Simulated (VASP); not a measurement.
# H14CO8 in VASP: a series of runs, part 2 of 2

VASP 6.6.1. The steps go on from the part before.

### 3 Single point, PBE

Contents of INCAR:

```
  PREC = Accurate
  ENCUT = 520
  EDIFF = 1E-6
  ISMEAR = -1
  SIGMA = 0.02
  LREAL = False
  LASPH = True
  NELM = 120
  ALGO = Normal
  ISIF = 2
  LWAVE = False
  LCHARG = False
  GGA = PE
  NBANDS = 50
  GGA_COMPAT = False
```

Contents of KPOINTS:

```
Automatic mesh
0
Gamma
  1 1 1
```

Contents of POSCAR:

```
H14CO8
1.0
    6.4416880000      0.0000000000      0.0000000000
    0.0000000000      6.4416880000      0.0000000000
    0.0000000000      0.0000000000      6.4416880000
O H C
8 14 1
Direct
    0.8288044997      0.7938757667      0.8272676354
    0.6656174593      0.2981206168      0.9578234773
    0.1893913521      0.4122677162      0.6746368343
    0.3978770782      0.6142955076      0.0360154047
    0.8342844298     -0.0061785048      0.2092619202
    0.1229491400      0.6987609459      0.3489458043
    0.3392744262      0.0783956007      0.3182395670
    0.5570900050      0.0410606661      0.5993149622
    0.7333326296      0.8507397440      0.7242822068
    0.8543257606      0.6478891868      0.8021810432
    0.6467869912      0.2208427356      0.8253426742
    0.7527840529      0.2143382294      1.0547390684
    0.2517973550      0.4401175592      0.8077230689
    0.0767811170      0.3156781266      0.7020985804
    0.5030668980      0.7225901037      0.0362016912
    0.4841743344      0.4869065375      0.0240154444
    0.8534408993     -0.0785974111      0.0839065785
    0.9444884633     -0.0729311944      0.2925475434
    0.2324701227      0.6398943879      0.2596990106
    0.1197512205      0.6383575237      0.4916257975
    0.2887907642     -0.0642843925      0.3514917208
    0.5531314152      0.2944414570      0.3753053547
    0.4897939795      0.1377589228      0.4495716030
```

Potentials or basis: VASP PAW PBE potentials, release 64 (O, H, C).

On the command line:

```bash
$ cat potpaw_PBE.64/O/POTCAR potpaw_PBE.64/H/POTCAR potpaw_PBE.64/C/POTCAR > POTCAR
$ mpirun -np 1 vasp_gam > vasp.out
```

OUTCAR:

```text
PREC = Accurate
   ENCUT = 520
   EDIFF = 1E-6
   ISMEAR = -1
   LREAL = False
   LASPH = True
   NELM = 120
   ISIF = 2
   GGA = PE

 ion  position               nearest neighbor table
   1  0.829  0.794  0.827-  10 0.97   9 0.98
   2  0.666  0.298  0.958-  11 1.00  12 1.00
   3  0.189  0.412  0.675-  13 0.96  14 0.97
   4  0.398  0.614  0.036-  15 0.97  16 0.99
   5  0.834  0.994  0.209-  17 0.94  18 0.99
   6  0.123  0.699  0.349-  19 0.99  20 1.00
   7  0.339  0.078  0.318-  21 1.00  23 1.34
   8  0.557  0.041  0.599-  23 1.23
   9  0.733  0.851  0.724-   1 0.98
  10  0.854  0.648  0.802-   1 0.97
  11  0.647  0.221  0.825-   2 1.00
  12  0.753  0.214  0.055-   2 1.00
  13  0.252  0.440  0.808-   3 0.96
  14  0.077  0.316  0.702-   3 0.97
  15  0.503  0.723  0.036-   4 0.97
  16  0.484  0.487  0.024-   4 0.99
  17  0.853  0.921  0.084-   5 0.94
  18  0.944  0.927  0.293-   5 0.99
  19  0.232  0.640  0.260-   6 0.99
  20  0.120  0.638  0.492-   6 1.00
  21  0.289  0.936  0.351-   7 1.00
  22  0.553  0.294  0.375-  23 1.19
  23  0.490  0.138  0.450-  22 1.19   8 1.23   7 1.34

  LATTYP: Found a simple cubic cell.
 ALAT       =     6.4416880000

  Lattice vectors:

 A1 = (   6.4416880000,   0.0000000000,   0.0000000000)
 A2 = (   0.0000000000,   6.4416880000,   0.0000000000)
 A3 = (   0.0000000000,   0.0000000000,   6.4416880000)

Analysis of symmetry for initial positions (statically):
=====================================================================
 Subroutine PRICEL returns:
 Original cell was already a primitive cell.

 Routine SETGRP: Setting up the symmetry group for a
 simple cubic supercell.

 Subroutine GETGRP returns: Found  1 space group operations
 (whereof  1 operations were pure point group operations)
 out of a pool of 48 trial point group operations.

The static configuration has the point symmetry C_1 .

Analysis of symmetry for dynamics (positions and initial velocities):
=====================================================================
 Subroutine PRICEL returns:
 Original cell was already a primitive cell.

 Routine SETGRP: Setting up the symmetry group for a
 simple cubic supercell.

 Subroutine GETGRP returns: Found  1 space group operations
 (whereof  1 operations were pure point group operations)
 out of a pool of 48 trial point group operations.

The dynamic configuration has the point symmetry C_1 .

 Subroutine INISYM returns: Found  1 space group operations
 (whereof  1 operations are pure point group operations),
 and found     1 'primitive' translations

----------------------------------------------------------------------------------------

                                     Primitive cell

  volume of cell :     267.3001

  direct lattice vectors                    reciprocal lattice vectors
     6.441688000  0.000000000  0.000000000     0.155238813  0.000000000  0.000000000
     0.000000000  6.441688000  0.000000000     0.000000000  0.155238813  0.000000000
     0.000000000  0.000000000  6.441688000     0.000000000  0.000000000  0.155238813

  length of vectors
     6.441688000  6.441688000  6.441688000     0.155238813  0.155238813  0.155238813

  position of ions in fractional coordinates (direct lattice)
     0.828804500  0.793875767  0.827267635
     0.665617459  0.298120617  0.957823477
     0.189391352  0.412267716  0.674636834
     0.397877078  0.614295508  0.036015405
     0.834284430  0.993821495  0.209261920
     0.122949140  0.698760946  0.348945804
[... 15 lines left out ...]
     0.553131415  0.294441457  0.375305355
     0.489793979  0.137758923  0.449571603

  ion indices of the primitive-cell ions
   primitive index   ion index
                 1           1
                 2           2
                 3           3
                 4           4
                 5           5
                 6           6
[... 15 lines left out ...]
                22          22
                23          23

----------------------------------------------------------------------------------------

 KPOINTS: Automatic mesh

Automatic generation of k-mesh.
 Grid dimensions read from file:
 generate k-points for:    1    1    1

 Generating k-lattice:

  Cartesian coordinates                     Fractional coordinates (reciprocal lattice)
     0.155238813  0.000000000  0.000000000     1.000000000  0.000000000  0.000000000
     0.000000000  0.155238813  0.000000000     0.000000000  1.000000000  0.000000000
     0.000000000  0.000000000  0.155238813     0.000000000  0.000000000  1.000000000

  Length of vectors
     0.155238813  0.155238813  0.155238813

  Shift w.r.t. Gamma in fractional coordinates (k-lattice)
     0.000000000  0.000000000  0.000000000

 Subroutine IBZKPT returns following result:
 ===========================================

 Found      1 irreducible k-points:

 Following reciprocal coordinates:
            Coordinates               Weight
  0.000000  0.000000  0.000000      1.000000
   k-points           NKPTS =      1   k-points in BZ     NKDIM =      1   number of bands    NBANDS=     50
   number of dos      NEDOS =    301   number of ions     NIONS =     23
   total plane-waves  NPLWV = 110592
   dimension x,y,z NGX =    48 NGY =   48 NGZ =   48
   dimension x,y,z NGXF=    96 NGYF=   96 NGZF=   96
   ions per type =               8  14   1
   NGX,Y,Z   is equivalent  to a cutoff of  12.39, 12.39, 12.39 a.u.
   NGXF,Y,Z  is equivalent  to a cutoff of  24.78, 24.78, 24.78 a.u.
 SYSTEM =  unknown system
   PREC   = accura    normal or accurate (medium, high low for compatibility)
   ISTART =      0    job   : 0-new  1-cont  2-samecut
   ICHARG =      2    charge: 1-file 2-atom 10-const
   ISPIN  =      1    spin polarized calculation?
   LNONCOLLINEAR =      F non collinear calculations
   LSORBIT =      F    spin-orbit coupling
   LASPH  =      T    aspherical Exc in radial PAW
   ENCUT  =  520.0 eV  38.22 Ry    6.18 a.u.  11.98 11.98 11.98*2*pi/ulx,y,z
   NELM   =    120;   NELMIN=  2; NELMDL= -5     # of ELM steps
   EDIFF  = 0.1E-05   stopping-criterion for ELM
   LREAL  =      F    real-space projection
   EDIFFG = 0.1E-04   stopping-criterion for IOM
   NSW    =      0    number of steps for IOM
   IBRION =     -1    ionic relax: 0-MD 1-quasi-New 2-CG
   NFREE  =      0    steps in history (QN), initial steepest desc. (CG)
   ISIF   =      2    stress and relaxation
   ISYM   =      2    0-nonsym 1-usesym 2-fastsym
   POTIM  = 0.5000    time-step for ionic-motion
   TEBEG  =    0.0;   TEEND  =   0.0 temperature during run
   PSTRESS=    0.0 pullay stress
   NELECT =      66.0000    total number of electrons
   NUPDOWN=      -1.0000    fix difference up-down
   EMIN   =  10.00;   EMAX   =-10.00  energy-range for DOS
   EFERMI =   0.00;   METHOD = LEGACY
   ISMEAR =    -1;   SIGMA  =   0.02  broadening in eV -4-tet -1-fermi 0-gaus
   EFERMI_NEDOS =   21; number of points for ismear=-14 and -15
   IALGO  =     38    algorithm
   IMIX   =      4    mixing-type and parameters
     AMIX     =   0.40;   BMIX     =  1.00
     AMIX_MAG =   1.60;   BMIX_MAG =  1.00
  volume/ion in A,a.u.               =      11.62        78.43
  Fermi-wavevector in a.u.,A,eV,Ry     =   1.027046  1.940835 14.351738  1.054823
  Thomas-Fermi vector in A             =   2.160970
   LORBIT       =      0    0 simple, 1 ext, 2 COOP (PROOUT), +10 PAW based schemes
   GGA     = PE    functional components
   LHFCALC =     F    Hartree Fock is set to
   AEXX    =    0.0000 exact exchange contribution
   IVDW    =     0    specifies the selected vdW correction
   LEPSILON=     F    determine dielectric tensor
   LRPA    =     F    only Hartree local field effects (RPA)
 non-spin polarized calculation
  energy-cutoff  :      520.00
  volume of cell :      267.30
 maximum number of plane-waves:      3562
 NGX is ok and might be reduce to    48

 number of electron      66.0000015 magnetization

 Free energy of the ion-electron system (eV)
  ---------------------------------------------------
  ext. energy  EPLUGINS =         0.00000000
  ---------------------------------------------------
  free energy    TOTEN  =      -117.60815208 eV

  energy without entropy =     -117.60815208  energy(sigma->0) =     -117.60815208

 E-fermi :  -3.3654     XC(G=0):  -6.4752

 val. band max:       -3.8921365354   @ k =   0.0000   0.0000   0.0000
 cond. band min:       1.0945700374   @ k =   0.0000   0.0000   0.0000
 fundamental gap:      4.9867065728
 Fermi energy:        -3.3654237376

 k-point     1 :       0.0000    0.0000    0.0000
  band No.  band energies     occupation
      1     -24.8015      2.00000
      2     -22.8816      2.00000
      3     -22.7460      2.00000
      4     -22.4507      2.00000
      5     -22.2892      2.00000
      6     -22.0480      2.00000
[... 37 lines left out ...]
     44       6.5062      0.00000
     45       6.6265      0.00000
 [bands above 45 left out]

------------------------ aborting loop because EDIFF is reached ----------------------------------------

  FORCE on cell =-STRESS in cart. coord.  units (eV):
  Direction    XX          YY          ZZ          XY          YZ          ZX
  --------------------------------------------------------------------------------------
  -------------------------------------------------------------------------------------
  Total       -0.5943637     -1.2094219     -0.4709650     -0.5243086      2.5373926     -0.1520855
  in kB       -3.5625732     -7.2491876     -2.8229304     -3.1426680     15.2089485     -0.9115897
  external PRESSURE =      -4.5448971 kB  Pullay stress =       0.0000000 kB

 VOLUME and BASIS-vectors are now :
 -----------------------------------------------------------------------------
  energy-cutoff  :      520.00
  volume of cell :      267.30
      direct lattice vectors                 reciprocal lattice vectors
     6.441688000  0.000000000  0.000000000     0.155238813  0.000000000  0.000000000
     0.000000000  6.441688000  0.000000000     0.000000000  0.155238813  0.000000000
     0.000000000  0.000000000  6.441688000     0.000000000  0.000000000  0.155238813

 POSITION                                       TOTAL-FORCE (eV/Angst)
 -----------------------------------------------------------------------------------
      5.33890      5.11390      5.32900         0.207881      0.268704      0.326683
      4.28770      1.92040      6.17000         0.331516      0.016916     -0.453125
      1.22000      2.65570      4.34580        -0.476270     -0.096121     -0.584455
      2.56300      3.95710      0.23200        -0.056721     -0.339374      0.232466
      5.37420      6.40189      1.34800         0.187529      0.902242      1.851674
      0.79200      4.50120      2.24780        -0.304342      0.759630      0.855541
[... 15 lines left out ...]
      3.56310      1.89670      2.41760        -0.455947     -1.477578      1.470554
      3.15510      0.88740      2.89600         0.256589      1.319369     -2.046464
 -----------------------------------------------------------------------------------
    total drift:                                0.001200      0.001953      0.001398

  FREE ENERGIE OF THE ION-ELECTRON SYSTEM (eV)
  ---------------------------------------------------
  free  energy   TOTEN  =      -117.6081520797 eV

  energy  without entropy=     -117.6081520797  energy(sigma->0) =     -117.60815208
```

It used 23 s of CPU time on 1 thread of Intel Xeon 8481C, on a shared host.

Results:

```yaml
Free_energy: -117.6082 eV
Pressure: -0.5 GPa
Largest_force: 2.507 eV/Å
```

Forces on the atoms (eV/Å):
```
O    0.208  0.269  0.327
O    0.332  0.017 -0.453
O   -0.476 -0.096 -0.584
O   -0.057 -0.339  0.232
O    0.188  0.902  1.852
O   -0.304  0.760  0.856
O    0.603 -0.019  0.684
O   -0.171  0.412 -0.070
H   -0.106 -0.212 -0.202
H   -0.158 -0.107 -0.124
H    0.026  0.017  0.765
H   -0.365  0.016 -0.324
H    0.250  0.454  0.642
H    0.016 -0.123  0.010
H    0.044  0.253 -0.168
H    0.235 -0.140  0.039
H   -0.013 -1.204 -2.199
H   -0.257  0.169  0.037
H    0.068 -0.408 -0.024
H    0.540 -0.222 -0.909
H   -0.403 -0.242  0.192
H   -0.456 -1.478  1.471
C    0.257  1.319 -2.046
```

Levels at points of the mesh, in eV from the Fermi level:
```csv
k point,band 30,band 31,band 32,band 33,band 34,band 35,band 36,band 37
"(0.00, 0.00, 0.00)",-1.02,-0.94,-0.72,-0.53,4.46,4.81,7.18,7.39
```

Caveat: the k points lie up to 0.98 Å⁻¹ apart, too coarse for converged energies, forces and pressures; the atoms stand as in a frame of molecular dynamics.
